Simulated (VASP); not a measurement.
# WSe2 (P6_3/mmc) in VASP: single point with PBE+D3(BJ)

Aim: the single point of WSe2 with PBE+D3(BJ).

Program: VASP 6.6.1. These are calculated values, not measurements. Logs are shortened: lines on timing, memory, paths and dates and some standing lists are left out, and cuts for length are marked.

**Experimental background.**

From “Time-resolved XUV ARPES with tunable 24–33 eV laser pulses at 30 meV resolution”, 2019, pmc:6684652, for a bulk crystal of WSe2: band gap 1.3 eV (indirect).

The results are compared with them further down.

## 1. The cell of the first run

It takes space group P6_3/mmc (No. 194, hexagonal). The conventional cell has a = 3.279 Å, b = 3.279 Å, c = 12.786 Å, α = 90.00°, β = 90.00°, γ = 120.00°. W (site symmetry -6m2) has 6 Se at 2.53 Å and 6 W at 3.28 Å within 3.3 Å. Within 3.4 Å of Se (site symmetry 3m) lie 3 W at 2.53 Å and 7 Se at 3.28 to 3.37 Å.

## 2. Single point, PBE+D3(BJ)

INCAR reads:

```
PREC = Accurate
ENCUT = 520
EDIFF = 1E-6
ISMEAR = 0
SIGMA = 0.02
LREAL = False
LASPH = True
NELM = 80
ALGO = Normal
ISIF = 2
LWAVE = False
LCHARG = True
GGA = PE
IVDW = 12
LELF = True
LVHAR = True
NBANDS = 35
```

KPOINTS reads:

```
Automatic mesh
0
Gamma
  15 15 4
```

POSCAR reads:

```
WSe2
1.0
    3.2790431314      0.0000000000      0.0000000000
   -1.6395215657      2.8397346519      0.0000000000
    0.0000000000      0.0000000000     12.7862270300
W Se
2 4
Direct
    0.3333333333      0.6666666667      0.2500000000
    0.6666666667      0.3333333333      0.7500000000
    0.3333333333      0.6666666667      0.6182676703
    0.6666666667      0.3333333333      0.1182676703
    0.3333333333      0.6666666667      0.8817323297
    0.6666666667      0.3333333333      0.3817323297
```

Potentials or basis: VASP PAW PBE potentials, release 64 (W_sv, Se).

Run with:

```
$ cat potpaw_PBE.64/W_sv/POTCAR potpaw_PBE.64/Se/POTCAR > POTCAR
$ mpirun -np 1 vasp_std > vasp.out
```

OUTCAR:

```text
PREC = Accurate
   ENCUT = 520
   EDIFF = 1E-6
   ISMEAR = 0
   LREAL = False
   LASPH = True
   NELM = 80
   ISIF = 2
   GGA = PE
   IVDW = 12
 IVDW          = 12

 ion  position               nearest neighbor table
   1  0.333  0.667  0.250-   4 2.53   6 2.53   4 2.53   6 2.53   4 2.53   6 2.53
   2  0.667  0.333  0.750-   3 2.53   5 2.53   3 2.53   5 2.53   3 2.53   5 2.53
   3  0.333  0.667  0.618-   2 2.53   2 2.53   2 2.53
   4  0.667  0.333  0.118-   1 2.53   1 2.53   1 2.53
   5  0.333  0.667  0.882-   2 2.53   2 2.53   2 2.53
   6  0.667  0.333  0.382-   1 2.53   1 2.53   1 2.53

  LATTYP: Found a hexagonal cell.
 ALAT       =     3.2790431314
 C/A-ratio  =     3.8993775067

  Lattice vectors:

 A1 = (   3.2790431314,   0.0000000000,   0.0000000000)
 A2 = (  -1.6395215657,   2.8397346519,   0.0000000000)
 A3 = (   0.0000000000,   0.0000000000,  12.7862270300)

Analysis of symmetry for initial positions (statically):
=====================================================================
 Subroutine PRICEL returns:
 Original cell was already a primitive cell.

 Routine SETGRP: Setting up the symmetry group for a
 hexagonal supercell.

 Subroutine GETGRP returns: Found 24 space group operations
 (whereof 12 operations were pure point group operations)
 out of a pool of 24 trial point group operations.

The static configuration has the point symmetry D_3d.
 The point group associated with its full space group is D_6h.

Analysis of symmetry for dynamics (positions and initial velocities):
=====================================================================
 Subroutine PRICEL returns:
 Original cell was already a primitive cell.

 Routine SETGRP: Setting up the symmetry group for a
 hexagonal supercell.

 Subroutine GETGRP returns: Found 24 space group operations
 (whereof 12 operations were pure point group operations)
 out of a pool of 24 trial point group operations.

The dynamic configuration has the point symmetry D_3d.
 The point group associated with its full space group is D_6h.

 Subroutine INISYM returns: Found 24 space group operations
 (whereof 12 operations are pure point group operations),
 and found     1 'primitive' translations

----------------------------------------------------------------------------------------

                                     Primitive cell

[... 99 lines left out ...]
   LREAL  =      F    real-space projection
   EDIFFG = 0.1E-04   stopping-criterion for IOM
   NSW    =      0    number of steps for IOM
   IBRION =     -1    ionic relax: 0-MD 1-quasi-New 2-CG
   NFREE  =      0    steps in history (QN), initial steepest desc. (CG)
   ISIF   =      2    stress and relaxation
   ISYM   =      2    0-nonsym 1-usesym 2-fastsym
   POTIM  = 0.5000    time-step for ionic-motion
   TEBEG  =    0.0;   TEEND  =   0.0 temperature during run
   PSTRESS=    0.0 pullay stress
   NELECT =      52.0000    total number of electrons
   NUPDOWN=      -1.0000    fix difference up-down
   EMIN   =  10.00;   EMAX   =-10.00  energy-range for DOS
   EFERMI =   0.00;   METHOD = LEGACY
   ISMEAR =     0;   SIGMA  =   0.02  broadening in eV -4-tet -1-fermi 0-gaus
   EFERMI_NEDOS =   21; number of points for ismear=-14 and -15
   IALGO  =     38    algorithm
   IMIX   =      4    mixing-type and parameters
     AMIX     =   0.40;   BMIX     =  1.00
     AMIX_MAG =   1.60;   BMIX_MAG =  1.00
  volume/ion in A,a.u.               =      19.84       133.91
  Fermi-wavevector in a.u.,A,eV,Ry     =   1.242091  2.347212 20.990942  1.542791
  Thomas-Fermi vector in A             =   2.376461
   LORBIT       =      0    0 simple, 1 ext, 2 COOP (PROOUT), +10 PAW based schemes
   GGA     = PE    functional components
   LHFCALC =     F    Hartree Fock is set to
   AEXX    =    0.0000 exact exchange contribution
   IVDW    =    12    specifies the selected vdW correction
   LEPSILON=     F    determine dielectric tensor
   LRPA    =     F    only Hartree local field effects (RPA)
 non-spin polarized calculation
 Gauss-broadening in eV      SIGMA  =   0.02
  energy-cutoff  :      520.00
  volume of cell :      119.06
 maximum number of plane-waves:      3250
   NGX = 13   NGY = 13   NGZ = 47

 number of electron      51.9999988 magnetization

 Free energy of the ion-electron system (eV)
  ---------------------------------------------------
  ext. energy  EPLUGINS =         0.00000000
  ---------------------------------------------------
  free energy    TOTEN  =       -43.07770387 eV

  energy without entropy =      -43.07770387  energy(sigma->0) =      -43.07770387

 E-fermi :   6.8365     XC(G=0): -10.8988

 val. band max:        6.5269846127   @ k =   0.0000   0.0000   0.0000
 cond. band min:       7.4363796665   @ k =   0.2000   0.2000   0.0000
 fundamental gap:      0.9093950538
 Fermi energy:         6.8364651957

 k-point     1 :       0.0000    0.0000    0.0000
  band No.  band energies     occupation
      1     -67.8167      2.00000
      2     -67.8167      2.00000
      3     -32.0674      2.00000
      4     -32.0674      2.00000
      5     -31.9303      2.00000
      6     -31.9303      2.00000
[... 901 lines left out ...]
     34      11.3761      0.00000
     35      11.5100      0.00000

 [... further k-points ...]

------------------------ aborting loop because EDIFF is reached ----------------------------------------

 Edisp (eV)   -2.85338

 E8    (eV) :    -1.2727

  FORCE on cell =-STRESS in cart. coord.  units (eV):
  Direction    XX          YY          ZZ          XY          YZ          ZX
  --------------------------------------------------------------------------------------
  -------------------------------------------------------------------------------------
  Total       0.20570     0.20570     0.29193     0.00000    -0.00000    -0.00000
  in kB       2.76802     2.76802     3.92845     0.00000    -0.00000    -0.00000
  external pressure =        3.15 kB  Pullay stress =        0.00 kB

 VOLUME and BASIS-vectors are now :
 -----------------------------------------------------------------------------
  energy-cutoff  :      520.00
  volume of cell :      119.06
      direct lattice vectors                 reciprocal lattice vectors
     3.279043131  0.000000000  0.000000000     0.304967016  0.176072789  0.000000000
    -1.639521566  2.839734652  0.000000000     0.000000000  0.352145578  0.000000000
     0.000000000  0.000000000 12.786227030     0.000000000  0.000000000  0.078209154

 POSITION                                       TOTAL-FORCE (eV/Angst)
 -----------------------------------------------------------------------------------
     -0.00000      1.89316      3.19656        -0.000000      0.000000     -0.000000
      1.63952      0.94658      9.58967         0.000000     -0.000000     -0.000000
     -0.00000      1.89316      7.90531         0.000000     -0.000000     -0.046948
      1.63952      0.94658      1.51220         0.000000      0.000000     -0.046948
     -0.00000      1.89316     11.27403         0.000000     -0.000000      0.046948
      1.63952      0.94658      4.88092        -0.000000      0.000000      0.046948
 -----------------------------------------------------------------------------------
    total drift:                                0.000000     -0.000000      0.000000

  FREE ENERGIE OF THE ION-ELECTRON SYSTEM (eV)
  ---------------------------------------------------
  free  energy   TOTEN  =       -45.9310799573 eV

  energy  without entropy=      -45.9310799573  energy(sigma->0) =      -45.93107996
```

Run time: 3.9 min. Hardware: 1 thread of Intel Xeon Platinum 8259CL at 2.50GHz (Skylake/Cascade Lake), shared host; peak memory 0.42 GiB.

What came out:

* Free energy: -45.9311 eV
* Pressure: 0.3 GPa
* Largest force: 0.047 eV/Å
* Band gap on the k mesh: 0.91 eV (least direct gap 1.56 eV)
* Dispersion energy per atom: -0.476 eV

Forces on the atoms (eV/Å):
```
W    0.000  0.000  0.000
W    0.000  0.000  0.000
Se   0.000  0.000 -0.047
Se   0.000  0.000 -0.047
Se   0.000  0.000  0.047
Se   0.000  0.000  0.047
```

Levels at points of the mesh, in eV from the valence-band top:
| k point | band 23 | band 24 | band 25 | band 26 | band 27 | band 28 | band 29 | band 30 |
| --- | --- | --- | --- | --- | --- | --- | --- | --- |
| (0.00, 0.00, 0.00) | -1.46 | -1.20 | -0.96 | 0.00 | 2.63 | 2.63 | 2.68 | 2.68 |
| (0.00, 0.00, 0.50) | -1.50 | -1.50 | -0.20 | -0.20 | 2.63 | 2.63 | 2.63 | 2.63 |

Caveat: spin-orbit coupling is left out, which moves the levels of the heavy elements.

## 3. Comparison with measurements

Step 2. Measured gap of WSe2: 1.3 eV (indirect; “Time-resolved XUV ARPES with tunable 24–33 eV laser pulses at 30 meV resolution”, 2019, pmc:6684652). This calculation gives 0.91 eV (-0.39 eV). Spin-orbit coupling on Se, W is left out. The value is that of PBE+D3(BJ) on a finite k mesh, which can miss the band edges, without temperature or zero-point motion. Semilocal functionals fall short of measured gaps as a rule.
